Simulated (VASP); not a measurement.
Write the native input for VASP 6.6.1 that does the following.

* Task: single point
* Functional: r2SCAN
* Potentials or basis: VASP PAW PBE potentials, release 64 (W_sv, Se)
* Cutoff: 520 eV
* k mesh: 12 × 12 × 2
* Occupations: gaussian, width 0.05 eV
* Spin: no spin polarisation
* Dipole correction: no
* Further INCAR settings: ALGO = Normal; EDIFF = 1e-06; NBANDS = 20

WSe2, a slab with vacuum:

```
CELL_PARAMETERS angstrom
3.31794 0.00000 0.00000
-1.65897 2.87342 0.00000
0.00000 0.00000 16.65814
ATOMIC_POSITIONS crystal
W 0.00897 0.01794 0.00000
Se 0.32289 0.64579 0.09979
Se 0.32289 0.64579 0.90021
```

This cell differs from its parent crystal: atoms displaced along a vibrational mode.

One way to write it, as run:

POSCAR

```
WSe2
1.0
    3.3179375931      0.0000000000      0.0000000000
   -1.6589687966      2.8734182438      0.0000000000
    0.0000000000      0.0000000000     16.6581424200
W Se
1 2
Direct
    0.0089697437      0.0179394873      0.0000000000
    0.3228928066      0.6457856132      0.0997865200
    0.3228928066      0.6457856132      0.9002134800
```

INCAR.step1

```
PREC     = Accurate       # precision mode
ENCUT    = 520            # plane-wave cutoff, eV
ISMEAR   = 0              # smearing method
SIGMA    = 0.05           # smearing width, eV
LREAL    = False          # projectors in reciprocal space
LASPH    = True           # aspherical terms in the spheres
NELM     = 100            # most SCF steps
NBANDS   = 20             # bands
GGA      = PE             # functional
ALGO     = Normal         # electronic algorithm
EDIFF    = 1E-4           # SCF threshold, eV
LWAVE    = True           # write WAVECAR
LCHARG   = False          # write CHGCAR
```

INCAR.step2

```
PREC     = Accurate       # precision mode
ENCUT    = 520            # plane-wave cutoff, eV
EDIFF    = 1E-6           # SCF threshold, eV
ISMEAR   = 0              # smearing method
SIGMA    = 0.05           # smearing width, eV
LREAL    = False          # projectors in reciprocal space
LASPH    = True           # aspherical terms in the spheres
NELM     = 100            # most SCF steps
ALGO     = Normal         # electronic algorithm
ISIF     = 2              # what is computed and relaxed
LWAVE    = False          # write WAVECAR
LCHARG   = False          # write CHGCAR
METAGGA  = R2SCAN         # meta-GGA
LMIXTAU  = True         
NBANDS   = 20             # bands
ISTART   = 1
```

KPOINTS

```
regular mesh
0
Gamma
  12 12 2
```

Potentials or basis: VASP PAW PBE potentials, release 64 (W_sv, Se).

Run with:

```sh
$ cat potpaw_PBE.64/W_sv/POTCAR potpaw_PBE.64/Se/POTCAR > POTCAR
$ cp INCAR.step1 INCAR
$ mpirun -np 1 vasp_std > vasp.out
$ cp INCAR.step2 INCAR
$ mpirun -np 1 vasp_std > vasp.out
```

Results of the run:

| Property | Result |
| --- | --- |
| Largest force | 2.157 eV/Å |
| Band gap on the k mesh | 1.62 eV |

Caveat: the cell differs from its parent crystal (atoms displaced along a vibrational mode); there is no dipole correction, which matters where the two faces differ; the PAW data sets were made with another functional, which shifts forces and pressure a little; spin-orbit coupling is left out, which moves the levels of the heavy elements.

Run time: 9.5 min on 1 thread of Intel(R) Xeon(R) 6975P-C (Granite Rapids) (shared host), peak memory 0.51 GiB.
